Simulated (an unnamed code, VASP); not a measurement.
One calculation of SnH, two programs

```xyz
8
Lattice="-0.0055 0.0061 3.1990 5.2471 -0.0127 -0.0088 -0.0206 8.8905 0.0193" Properties=species:S:1:pos:R:3 pbc="T T T"
Sn    5.2410    2.9439   -0.0055
Sn    2.6114    7.3986    0.0100
Sn    2.6097    1.4853    3.1996
Sn   -0.0200    5.9400    3.2145
H    -0.0673    0.3775    1.5706
H     2.2905    4.6454    1.5664
H     2.9301    4.2383    1.6430
H     5.3093   -0.3839    1.6200
```

Change from the starting cell: cell x2, atoms moved at random (sigma 0.15 Å) and cell strained at random (1.5 %), then relaxed without symmetry.

Alike in both runs: functional PBE; k mesh 6 × 4 × 4; occupations gaussian, width 0.2 eV; no spin polarisation.

The unnamed code relaxed the structure, and its values are those at the end. VASP's run is a single point on that final structure, the one shown.

|  | VASP | unnamed code |
| --- | --- | --- |
| version | VASP 6.6.1 | unnamed code |
| potentials or method | VASP PAW PBE potentials, release 64 (Sn_d, H) | scalar-relativistic, plane waves, PAW |
| plane-wave cutoff (eV) | 520 | 420 |
| valence electrons in the cell | 60 | 60 |

VASP gave:

| Item | Value |
| --- | --- |
| gap on the k mesh at the Fermi level (eV) | none |
| pressure (GPa) | -0.1 |
| rms of the force components (eV/Å) | 0.002 |

Question: Which values does the unnamed code return?

Answer: gap on the k mesh at the Fermi level (eV): none; pressure (GPa): 0.0; rms of the force components (eV/Å): 0.003.

A gap of «none» marks a metal or a gap that the smearing closes. With one functional, cell and mesh, what is left measures potentials, basis and numerics.

Time and hardware:

- unnamed code: 7.2 min of wall time on 1 thread of an Intel Xeon Platinum 8259CL (Skylake/Cascade Lake), started by `dft run input.yaml --threads 1 --pin off --max-ram 2560MiB --backend cpu --events-out ev --progress --plain --runs-dir out`.

Each time is that of a single run on a shared host, so it is rough. The unnamed code's time covers its whole relaxation, of 16 steps. The unnamed code was a development build.
